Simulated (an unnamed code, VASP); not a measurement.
## Two plane-wave programs on Mo

The input INCAR:

```
SYSTEM = Mo
PREC     = Accurate       ! precision mode
ENCUT    = 520            ! plane-wave cutoff, eV
EDIFF    = 1E-6           ! SCF threshold, eV
ISMEAR   = -1             ! smearing method
SIGMA    = 0.1            ! smearing width, eV
LREAL    = .FALSE.        ! projectors in reciprocal space
LASPH    = .TRUE.         ! aspherical terms in the spheres
NELM     = 80             ! most SCF steps
ALGO     = Normal         ! electronic algorithm
ISIF     = 2              ! what is computed and relaxed
LWAVE    = .FALSE.        ! write WAVECAR
LCHARG   = .FALSE.        ! write CHGCAR
GGA      = CA             ! functional
NBANDS   = 13             ! bands
```

KPOINTS

```
Automatic mesh
0
G
  9 9 9
  0 0 0
```

File POSCAR:

```
Mo
1.0
   -1.5565618036      1.5565618036      1.5565618036
    1.5565618036     -1.5565618036      1.5565618036
    1.5565618036      1.5565618036     -1.5565618036
Mo
1
Direct
    0.0000000000      0.0000000000      0.0000000000
```

Input for the unnamed code:

```yaml
crystal:
  lattice:
    - [-1.5565618036, 1.5565618036, 1.5565618036]
    - [1.5565618036, -1.5565618036, 1.5565618036]
    - [1.5565618036, 1.5565618036, -1.5565618036]
  atoms:
    - { symbol: Mo, position: [0.0, 0.0, 0.0] }
hamiltonian:
  xc: lda
  pseudopotentials:
    kind: paw
    paw:
      Mo: "pseudopotentials/Mo.paw"
basis:
  ecutwfc: 420
  fft_grid_basis: typed
kpoints:
  mp_grid: { grid: [9, 9, 9], shift: [0, 0, 0] }
magnetization:
  spin_polarized: false
scf:
  occupations: { method: fermi_dirac, width: 0.1 }
  lower_state_search: "off"
output:
  stress: true
```

Alike in both runs: task single point; functional LDA; k mesh 9 × 9 × 9; occupations fermi-dirac, width 0.1 eV; no spin polarisation.

|  | VASP | unnamed code |
| --- | --- | --- |
| version | VASP 6.6.1 | unnamed code |
| potentials or method | VASP PAW LDA potentials, release 64 (Mo_sv), cutoff 520 eV | plane waves (420 eV) with PAW, scalar-relativistic |
| valence electrons in the cell | 14 | 14 |

```csv
,VASP,unnamed code,unnamed code less VASP
pressure (GPa),0.7,-0.5,-1.24
```

LDA's correlation is that of Perdew and Zunger in VASP and of Perdew and Wang (1992) in the unnamed code.

Time and hardware:

- unnamed code: 0.41 s of wall time on 2 threads of an Arm Neoverse V1, started by `dft run input.yaml --threads 2 --pin off --max-ram 5120MiB --backend cpu --events-out ev --progress --plain --runs-dir out`.

Each run was timed once on a host shared with other jobs, which can slow it. A time includes anything else that the run computed. The unnamed code was a development build.
